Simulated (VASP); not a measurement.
# GaSb (F-43m) in VASP: single point with PBEsol

Aim: the single point of GaSb with PBEsol.

Everything below comes from runs of VASP 6.6.1. Logs are shortened: lines on timing, memory, paths and dates and some standing lists are left out, and cuts for length are marked.

## (1) The cell of the first run

The structure is cubic, space group F-43m (No. 216). Conventional cell: a = 6.111 Å, b = 6.111 Å, c = 6.111 Å, α = 90.00°, β = 90.00°, γ = 90.00°. Within 3.5 Å of Ga (site symmetry -43m) lie 4 Sb at 2.65 Å. Sb (site symmetry -43m) has 4 Ga at 2.65 Å within 3.5 Å.

## (2) Single point, PBEsol

INCAR

```
SYSTEM = GaSb
PREC     = Accurate       ! precision mode
ENCUT    = 500            ! plane-wave cutoff, eV
EDIFF    = 1E-6           ! SCF threshold, eV
ISMEAR   = 0              ! smearing method
SIGMA    = 0.1            ! smearing width, eV
LREAL    = .False.        ! projectors in reciprocal space
LASPH    = .True.         ! aspherical terms in the spheres
NELM     = 120            ! most SCF steps
ALGO     = Normal         ! electronic algorithm
ISIF     = 2              ! what is computed and relaxed
LWAVE    = .False.        ! write WAVECAR
LCHARG   = .False.        ! write CHGCAR
GGA      = PS             ! functional
NBANDS   = 16             ! bands
GGA_COMPAT= .False.
```

KPOINTS

```
regular mesh
0
Gamma
  12 12 12
  0 0 0
```

POSCAR

```
GaSb
1.0
    0.0000000000      3.0556827802      3.0556827802
    3.0556827802      0.0000000000      3.0556827802
    3.0556827802      3.0556827802      0.0000000000
Ga Sb
1 1
Direct
    0.0000000000      0.0000000000      0.0000000000
    0.2500000000      0.2500000000      0.2500000000
```

Potentials or basis: VASP PAW PBE potentials, release 64 (Ga_d, Sb).

Started as:

```bash
$ cat potpaw_PBE.64/Ga_d/POTCAR potpaw_PBE.64/Sb/POTCAR > POTCAR
$ mpirun -np 1 vasp_std > vasp.out
```

OUTCAR:

```text
SYSTEM = GaSb
   PREC = Accurate
   ENCUT = 500
   EDIFF = 1E-6
   ISMEAR = 0
   LREAL = .False.
   LASPH = .True.
   NELM = 120
   ISIF = 2
   GGA = PS

 ion  position               nearest neighbor table
   1  0.000  0.000  0.000-   2 2.65   2 2.65   2 2.65   2 2.65
   2  0.250  0.250  0.250-   1 2.65   1 2.65   1 2.65   1 2.65

  LATTYP: Found a face centered cubic cell.
 ALAT       =     6.1113655604

  Lattice vectors:

 A1 = (   0.0000000000,   3.0556827802,   3.0556827802)
 A2 = (   3.0556827802,   0.0000000000,   3.0556827802)
 A3 = (   3.0556827802,   3.0556827802,   0.0000000000)

Analysis of symmetry for initial positions (statically):
=====================================================================
 Subroutine PRICEL returns:
 Original cell was already a primitive cell.

 Routine SETGRP: Setting up the symmetry group for a
 face centered cubic supercell.

 Subroutine GETGRP returns: Found 24 space group operations
 (whereof 24 operations were pure point group operations)
 out of a pool of 48 trial point group operations.

The static configuration has the point symmetry T_d .

Analysis of symmetry for dynamics (positions and initial velocities):
=====================================================================
 Subroutine PRICEL returns:
 Original cell was already a primitive cell.

 Routine SETGRP: Setting up the symmetry group for a
 face centered cubic supercell.

 Subroutine GETGRP returns: Found 24 space group operations
 (whereof 24 operations were pure point group operations)
 out of a pool of 48 trial point group operations.

The dynamic configuration has the point symmetry T_d .

 Subroutine INISYM returns: Found 24 space group operations
 (whereof 24 operations are pure point group operations),
 and found     1 'primitive' translations

----------------------------------------------------------------------------------------

                                     Primitive cell

  volume of cell :      57.0630

  direct lattice vectors                    reciprocal lattice vectors
     0.000000000  3.055682780  3.055682780    -0.163629551  0.163629551  0.163629551
     3.055682780  0.000000000  3.055682780     0.163629551 -0.163629551  0.163629551
     3.055682780  3.055682780  0.000000000     0.163629551  0.163629551 -0.163629551

  length of vectors
     4.321388030  4.321388030  4.321388030     0.283414695  0.283414695  0.283414695

  position of ions in fractional coordinates (direct lattice)
     0.000000000  0.000000000  0.000000000
     0.250000000  0.250000000  0.250000000

  ion indices of the primitive-cell ions
   primitive index   ion index
                 1           1
                 2           2

----------------------------------------------------------------------------------------

 KPOINTS: regular mesh

Automatic generation of k-mesh.
 Grid dimensions read from file:
 generate k-points for:   12   12   12

 Generating k-lattice:

  Cartesian coordinates                     Fractional coordinates (reciprocal lattice)
    -0.013635796  0.013635796  0.013635796     0.083333333  0.000000000  0.000000000
     0.013635796 -0.013635796  0.013635796     0.000000000  0.083333333  0.000000000
     0.013635796  0.013635796 -0.013635796     0.000000000  0.000000000  0.083333333

  Length of vectors
     0.023617891  0.023617891  0.023617891

  Shift w.r.t. Gamma in fractional coordinates (k-lattice)
     0.000000000  0.000000000  0.000000000

 Subroutine IBZKPT returns following result:
 ===========================================

 Found     72 irreducible k-points:

 Following reciprocal coordinates:
            Coordinates               Weight
  0.000000  0.000000  0.000000      1.000000
  0.083333  0.000000  0.000000      8.000000
  0.166667  0.000000  0.000000      8.000000
  0.250000  0.000000  0.000000      8.000000
  0.333333  0.000000  0.000000      8.000000
  0.416667  0.000000  0.000000      8.000000
[... 16 lines left out ...]
  0.500000  0.166667  0.000000     24.000000
 -0.416667  0.166667  0.000000     24.000000
 [... further k-points ...]
   k-points           NKPTS =     72   k-points in BZ     NKDIM =     72   number of bands    NBANDS=     16
   number of dos      NEDOS =    301   number of ions     NIONS =      2
   total plane-waves  NPLWV =  32768
   dimension x,y,z NGX =    32 NGY =   32 NGZ =   32
   dimension x,y,z NGXF=    64 NGYF=   64 NGZF=   64
   ions per type =               1   1
   NGX,Y,Z   is equivalent  to a cutoff of  12.31, 12.31, 12.31 a.u.
   NGXF,Y,Z  is equivalent  to a cutoff of  24.62, 24.62, 24.62 a.u.
 SYSTEM =  GaSb
   PREC   = accura    normal or accurate (medium, high low for compatibility)
   ISTART =      0    job   : 0-new  1-cont  2-samecut
   ICHARG =      2    charge: 1-file 2-atom 10-const
   ISPIN  =      1    spin polarized calculation?
   LNONCOLLINEAR =      F non collinear calculations
   LSORBIT =      F    spin-orbit coupling
   LASPH  =      T    aspherical Exc in radial PAW
   ENCUT  =  500.0 eV  36.75 Ry    6.06 a.u.   7.88  7.88  7.88*2*pi/ulx,y,z
   NELM   =    120;   NELMIN=  2; NELMDL= -5     # of ELM steps
   EDIFF  = 0.1E-05   stopping-criterion for ELM
   LREAL  =      F    real-space projection
   EDIFFG = 0.1E-04   stopping-criterion for IOM
   NSW    =      0    number of steps for IOM
   IBRION =     -1    ionic relax: 0-MD 1-quasi-New 2-CG
   NFREE  =      0    steps in history (QN), initial steepest desc. (CG)
   ISIF   =      2    stress and relaxation
   ISYM   =      2    0-nonsym 1-usesym 2-fastsym
   POTIM  = 0.5000    time-step for ionic-motion
   TEBEG  =    0.0;   TEEND  =   0.0 temperature during run
   PSTRESS=    0.0 pullay stress
   NELECT =      18.0000    total number of electrons
   NUPDOWN=      -1.0000    fix difference up-down
   EMIN   =  10.00;   EMAX   =-10.00  energy-range for DOS
   EFERMI =   0.00;   METHOD = LEGACY
   ISMEAR =     0;   SIGMA  =   0.10  broadening in eV -4-tet -1-fermi 0-gaus
   EFERMI_NEDOS =   21; number of points for ismear=-14 and -15
   IALGO  =     38    algorithm
   IMIX   =      4    mixing-type and parameters
     AMIX     =   0.40;   BMIX     =  1.00
     AMIX_MAG =   1.60;   BMIX_MAG =  1.00
  volume/ion in A,a.u.               =      28.53       192.54
  Fermi-wavevector in a.u.,A,eV,Ry     =   1.114416  2.105941 16.897393  1.241923
  Thomas-Fermi vector in A             =   2.251011
   LORBIT       =      0    0 simple, 1 ext, 2 COOP (PROOUT), +10 PAW based schemes
   GGA     = PS    functional components
   LHFCALC =     F    Hartree Fock is set to
   AEXX    =    0.0000 exact exchange contribution
   IVDW    =     0    specifies the selected vdW correction
   LEPSILON=     F    determine dielectric tensor
   LRPA    =     F    only Hartree local field effects (RPA)
 non-spin polarized calculation
 Gauss-broadening in eV      SIGMA  =   0.10
  energy-cutoff  :      500.00
  volume of cell :       57.06
 maximum number of plane-waves:      1464
   NGX = 15   NGY = 15   NGZ = 15

 number of electron      17.9999985 magnetization

 Free energy of the ion-electron system (eV)
  ---------------------------------------------------
  ext. energy  EPLUGINS =         0.00000000
  ---------------------------------------------------
  free energy    TOTEN  =        -8.15500834 eV

  energy without entropy =       -8.15488181  energy(sigma->0) =       -8.15494507

 E-fermi :   4.8218     XC(G=0):  -9.2812

 val. band max:        4.7771816689   @ k =   0.0000   0.0000   0.0000
 cond. band min:       5.1171834102   @ k =   0.5000   0.0000   0.0000
 fundamental gap:      0.3400017413
 Fermi energy:         4.8218349642

 k-point     1 :       0.0000    0.0000    0.0000
  band No.  band energies     occupation
      1     -10.2394      2.00000
      2     -10.2394      2.00000
      3     -10.2394      2.00000
      4     -10.1886      2.00000
      5     -10.1886      2.00000
      6      -6.7633      2.00000
[... 8 lines left out ...]
     15      13.3702      0.00000
     16      13.3702      0.00000

 k-point     2 :       0.0833    0.0000    0.0000
  band No.  band energies     occupation
      1     -10.2414      2.00000
      2     -10.2386      2.00000
      3     -10.2386      2.00000
      4     -10.1887      2.00000
      5     -10.1887      2.00000
      6      -6.6913      2.00000
[... 8 lines left out ...]
     15      12.8188      0.00000
     16      12.8188      0.00000

 k-point     3 :       0.1667    0.0000    0.0000
  band No.  band energies     occupation
      1     -10.2468      2.00000
      2     -10.2363      2.00000
      3     -10.2363      2.00000
      4     -10.1889      2.00000
      5     -10.1889      2.00000
      6      -6.4794      2.00000
[... 8 lines left out ...]
     15      12.3329      0.00000
     16      12.3329      0.00000

 k-point     4 :       0.2500    0.0000    0.0000
  band No.  band energies     occupation
      1     -10.2541      2.00000
      2     -10.2334      2.00000
      3     -10.2334      2.00000
      4     -10.1890      2.00000
      5     -10.1890      2.00000
      6      -6.1434      2.00000
[... 8 lines left out ...]
     15      12.3111      0.00000
     16      12.3111      0.00000
[... 324 lines left out ...]
 k-point    22 :       0.4167    0.1667    0.0000
  band No.  band energies     occupation
      1     -10.2688      2.00000
      2     -10.2269      2.00000
      3     -10.2254      2.00000
      4     -10.1925      2.00000
      5     -10.1871      2.00000
      6      -5.3421      2.00000
[... 8 lines left out ...]
     15      13.9331      0.00000
     16      14.6280      0.00000

 k-point    23 :       0.5000    0.1667    0.0000
  band No.  band energies     occupation
      1     -10.2714      2.00000
      2     -10.2262      2.00000
      3     -10.2246      2.00000
      4     -10.1915      2.00000
      5     -10.1876      2.00000
      6      -4.9893      2.00000
[... 8 lines left out ...]
     15      14.4732      0.00000
     16      14.6828      0.00000

 k-point    24 :      -0.4167    0.1667    0.0000
  band No.  band energies     occupation
      1     -10.2712      2.00000
      2     -10.2262      2.00000
      3     -10.2251      2.00000
      4     -10.1902      2.00000
      5     -10.1887      2.00000
      6      -4.9308      2.00000
[... 8 lines left out ...]
     15      13.4258      0.00000
     16      13.8174      0.00000

 [... further k-points ...]

------------------------ aborting loop because EDIFF is reached ----------------------------------------

  FORCE on cell =-STRESS in cart. coord.  units (eV):
  Direction    XX          YY          ZZ          XY          YZ          ZX
  --------------------------------------------------------------------------------------
  -------------------------------------------------------------------------------------
  Total        0.0322357      0.0322357      0.0322357      0.0000000      0.0000000     -0.0000000
  in kB        0.9050910      0.9050910      0.9050910      0.0000000      0.0000000     -0.0000000
  external PRESSURE =       0.9050910 kB  Pullay stress =       0.0000000 kB

 VOLUME and BASIS-vectors are now :
 -----------------------------------------------------------------------------
  energy-cutoff  :      500.00
  volume of cell :       57.06
      direct lattice vectors                 reciprocal lattice vectors
     0.000000000  3.055682780  3.055682780    -0.163629551  0.163629551  0.163629551
     3.055682780  0.000000000  3.055682780     0.163629551 -0.163629551  0.163629551
     3.055682780  3.055682780  0.000000000     0.163629551  0.163629551 -0.163629551

 POSITION                                       TOTAL-FORCE (eV/Angst)
 -----------------------------------------------------------------------------------
      0.00000      0.00000      0.00000        -0.000000      0.000000      0.000000
      1.52784      1.52784      1.52784         0.000000     -0.000000      0.000000
 -----------------------------------------------------------------------------------
    total drift:                                0.000000      0.000000      0.000000

  FREE ENERGIE OF THE ION-ELECTRON SYSTEM (eV)
  ---------------------------------------------------
  free  energy   TOTEN  =        -8.1550083387 eV

  energy  without entropy=       -8.1548818072  energy(sigma->0) =       -8.15494507
```

It took 36 s on 1 thread of Intel Xeon (Emerald Rapids), shared host; peak memory 0.21 GiB.

What came out:

```
Free energy            : -8.1550 eV
Pressure               : 0.1 GPa
Band gap on the k mesh : 0.01 eV
```

Caveat: the smearing spreads over this small gap; semilocal functionals underestimate gaps, and a narrow one can read as zero; the PAW data sets were made with another functional, which shifts forces and pressure a little; spin-orbit coupling is left out, which moves the levels of the heavy elements.

The gap in the log of VASP goes by the Fermi energy; the results here count the filled bands.